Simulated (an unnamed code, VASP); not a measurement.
One calculation of Ir, two programs

Contents of POSCAR:

```
Ir
1.0
    2.8614330104      0.0000000000      0.0000000000
   -1.4307165052      2.4780736782      0.0000000000
    0.0000000000      0.0000000000      4.2837984000
Ir
2
Direct
    0.6666666667      0.3333333333      0.7500000000
    0.3333333333      0.6666666667      0.2500000000
```

INCAR.step1

```
SYSTEM = Ir
PREC = Accurate
ENCUT = 520
ISMEAR = 0
SIGMA = 0.15
LREAL = .FALSE.
LASPH = .TRUE.
NELM = 100
NBANDS = 16
GGA = PE
ALGO = Normal
EDIFF = 1E-4
LWAVE = .TRUE.
LCHARG = .FALSE.
```

The input INCAR.step2:

```
SYSTEM = Ir
PREC = Accurate
ENCUT = 520
EDIFF = 1E-6
ISMEAR = 0
SIGMA = 0.15
LREAL = .FALSE.
LASPH = .TRUE.
NELM = 100
ALGO = Normal
ISIF = 2
LWAVE = .FALSE.
LCHARG = .TRUE.
METAGGA = R2SCAN
LMIXTAU = .TRUE.
LELF = .TRUE.
LVHAR = .TRUE.
NBANDS = 16
ISTART = 1
```

The input KPOINTS:

```
Automatic mesh
0
G
  18 18 12
  0 0 0
```

Input for the unnamed code:

```yaml
crystal:
  lattice:
    - [2.8614330104, 0.0, 0.0]
    - [-1.4307165052, 2.4780736782, 0.0]
    - [0.0, 0.0, 4.2837984]
  atoms:
    - { symbol: Ir, position: [0.6666666667, 0.3333333333, 0.75] }
    - { symbol: Ir, position: [0.3333333333, 0.6666666667, 0.25] }
basis:
  ecutwfc: 500
kpoints:
  mp_grid: { grid: [18, 18, 12] }
hamiltonian:
  xc: r2scan
scf:
  occupations: { method: gaussian, width: 0.15 }
output:
  forces: true
  stress: true
  eigenvalues: true
```

Change from the starting cell: strain +0.040 along x and y, -0.040 along z, atoms carried along.

Alike in both runs: task single point; functional r2SCAN; k mesh 18 × 18 × 12; occupations gaussian, width 0.15 eV; no spin polarisation.

```csv
,VASP,unnamed code
version,VASP 6.6.1,unnamed code
potentials or method,"VASP PAW PBE potentials, release 64 (Ir)","scalar-relativistic, plane waves, PAW"
plane-wave cutoff (eV),520,500
valence electrons in the cell,18,34
```

```tsv
	VASP	unnamed code	unnamed code less VASP
gap on the k mesh at the Fermi level (eV)	none	none	-
pressure (GPa)	-15.4	-17.2	-1.87
traceless stress, the component that is largest in VASP (GPa)	12.99	12.74	-0.244
```

VASP's potentials were made for PBE, not for r2SCAN. A gap of «none» marks a metal or a gap that the smearing closes. The functional is the same, so the differences come from potentials, cutoffs and numerics. VASP's potentials hold 18 valence electrons a cell and the unnamed code's 34, so a difference there can come from the potentials and not from the codes.

Spin-orbit coupling is off throughout.

Run times:

|  | unnamed code | VASP |
| --- | --- | --- |
| wall time | 29 s | not given |
| run on | 1 thread | 1 core |
| processor | Arm Neoverse N1 | Intel Xeon Platinum 8488C (Sapphire Rapids) |
| launch command | `dft run input.yaml --threads 1 --pin off --max-ram 2560MiB --backend cpu --events-out ev --progress --plain --runs-dir out` | `mpirun -np 1 vasp_std > vasp.out` |

Each run was timed once on a shared host, so it is rough. A run may also have computed things that aren't shown. The unnamed code was a development build.
